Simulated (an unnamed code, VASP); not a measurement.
One calculation of HfN, two programs

```
Hf N
1.0
     0.00000    2.25900    2.25900
     2.25900    0.00000    2.25900
     2.25900    2.25900    0.00000
Hf N
1 1
Direct
  0.95573 0.95573 0.01297
  0.50000 0.50000 0.50000
```

Alike in both runs: task single point; functional PBE; k mesh 18 × 18 × 18; no spin polarisation.

|  | VASP | unnamed code |
| --- | --- | --- |
| version | VASP 6.6.1 | unnamed code |
| potentials or method | VASP PAW PBE potentials, release 64 (Hf_pv, N) | scalar-relativistic, plane waves, PAW |
| plane-wave cutoff (eV) | 520 | 420 |
| occupations | methfessel-paxton of order 1, width 0.2 eV | cold, width 0.2 eV |
| valence electrons in the cell | 15 | 31 |

|  | VASP | unnamed code | unnamed code less VASP |
| --- | --- | --- | --- |
| gap on the k mesh at the Fermi level (eV) | none | none | - |
| pressure (GPa) | 9.8 | 11.9 | +2.17 |
| traceless stress, the component that is largest in VASP (GPa) | 9.26 | 9.31 | +0.051 |
| rms of the force components (eV/Å) | 1.556 | 1.548 | -0.0084 |

Atom by atom the forces differ by 0.008 eV/Å (rms over components). A gap of «none» marks a metal or a gap that the smearing closes. VASP's potentials hold 15 valence electrons a cell and the unnamed code's 31, so a difference there can come from the potentials and not from the codes.

Neither program's run includes spin-orbit coupling.

Time and hardware:

- unnamed code: 30 s of wall time on 1 thread of an Intel Xeon 6975P-C (Granite Rapids), started by `dft run input.yaml --threads 1 --pin off --max-ram 2560MiB --backend cpu --events-out ev --progress --plain --runs-dir out`.

Each time is that of a single run on a shared host, so it is rough. A run may also have computed things that aren't shown. The unnamed code was a development build.
